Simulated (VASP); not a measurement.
TaBiO:

```
Ta Bi O
1.0
     2.55226   -2.58845    0.00000
     2.55226    2.58845    0.00000
    -2.19013    0.00000    4.81721
Ta Bi O
1 1 1
Direct
  0.00000 0.00000 0.00000
  0.50000 0.50000 0.00000
  0.50000 0.50000 0.50000
```

The cell was generated, and may not be a known phase.

- Program: VASP 6.6.1
- Task: relaxation of cell and atoms
- Functional: PBE
- Potentials or basis: VASP PAW PBE potentials, release 64 (Ta_pv, Bi_d, O)
- Cutoff: 600 eV
- k mesh: 4 × 4 × 3
- Occupations: gaussian, width 0.15 eV
- Spin: no spin polarisation

At the start: pressure 14.5 GPa; volume 21.22 Å³/atom.

Problem. Where does the relaxation end?

Solution. Over 14 steps the energy falls by 1933.6 meV/atom and the volume is 20.82 Å³/atom (-1.9 %); space group C2/m (No. 12, to 0.1 Å) before and after.

Step by step:
```csv
step,energy change (eV),largest force (eV/Å),pressure (GPa),volume (Å³)
1,0.0000,0.0000,14.48,63.65
2,-2.1896,0.0000,-16.81,79.30
3,-2.2101,0.0000,-13.67,75.38
4,-5.1147,0.0000,1.62,60.68
5,-5.1284,0.0000,4.55,59.88
6,-4.6472,0.0000,25.58,58.38
7,-5.3685,0.0000,8.91,59.55
8,-5.5991,0.0000,-9.34,67.07
9,-5.7367,0.0000,-4.11,64.10
10,-5.7859,0.0000,1.17,62.24
11,-5.7995,0.0000,-0.74,62.82
12,-5.7995,0.0000,-0.81,62.85
13,-5.8007,0.0000,0.29,62.29
14,-5.8009,0.0000,-0.03,62.45
```

Final structure:
```
CELL_PARAMETERS angstrom
3.26674 -2.90717 -0.63821
3.26674 2.90717 -0.63821
-3.80480 0.00000 4.03132
ATOMIC_POSITIONS crystal
Ta 0.00000 0.00000 0.00000
Bi 0.50000 0.50000 0.00000
O 0.50000 0.50000 0.50000
```

Caveat: the k points lie up to 0.48 Å⁻¹ apart in the final cell; a cell axis changed by over 15 % at a fixed basis, so the end point is rough.

Cost: the PBE cell relaxation behind this (3 atoms in its input) took 5.3 min of wall time on one MPI rank of Intel Xeon 8481C. Command: `mpirun -np 1 vasp_std > vasp.out`. The host was shared with other jobs, which can slow a run.
